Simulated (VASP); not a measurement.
## Bi3B2: single point with PBE

Crystal: Bi3B2.

```
B Bi
1.0
     6.79596    0.00000    0.00000
    -3.39798    5.88548    0.00000
     0.00000    0.00000    3.61081
B Bi
2 3
Direct
  0.66667 0.33333 0.50000
  0.33333 0.66667 0.50000
  0.50000 0.00000 0.00000
  0.00000 0.50000 0.00000
  0.50000 0.50000 0.00000
```

The cell was generated, and may not be a known phase.

| Quantity | Value |
| --- | --- |
| Program | VASP 6.6.1 |
| Task | single point |
| Functional | PBE |
| Potentials or basis | VASP PAW PBE potentials, release 64 (B, Bi_d) |
| Cutoff | 520 eV |
| k mesh | 6 × 6 × 10 |
| Occupations | gaussian, width 0.1 eV |
| Spin | no spin polarisation |

```yaml
Pressure: 0.0 GPa
Band_gap_on_the_k_mesh: zero (an odd number of electrons rules out a gap without spin polarisation)
```

Levels at points of the mesh, in eV from the Fermi level:
```tsv
k point	band 21	band 22	band 23	band 24	band 25	band 26	band 27	band 28	band 29	band 30
(0.00, 0.00, 0.00)	-3.82	-2.02	-1.73	0.88	0.88	1.12	2.43	2.43	2.54	2.60
(0.50, 0.00, 0.00)	-2.40	-2.27	-1.24	-1.11	-0.32	0.08	1.38	1.68	2.94	3.13
(0.00, 0.00, 0.50)	-5.14	-3.97	-3.97	-1.79	-1.79	0.33	0.33	2.09	2.80	3.67
(0.50, 0.00, 0.50)	-4.02	-3.97	-2.18	-1.63	-0.74	-0.61	0.25	0.33	0.66	3.89
```

Run time: 5.8 min on 1 thread of Intel(R) Xeon(R) 6975P-C (Granite Rapids), with other jobs on the host, peak memory 0.36 GiB.

Caveat: spin-orbit coupling is left out, which moves the levels of the heavy elements.
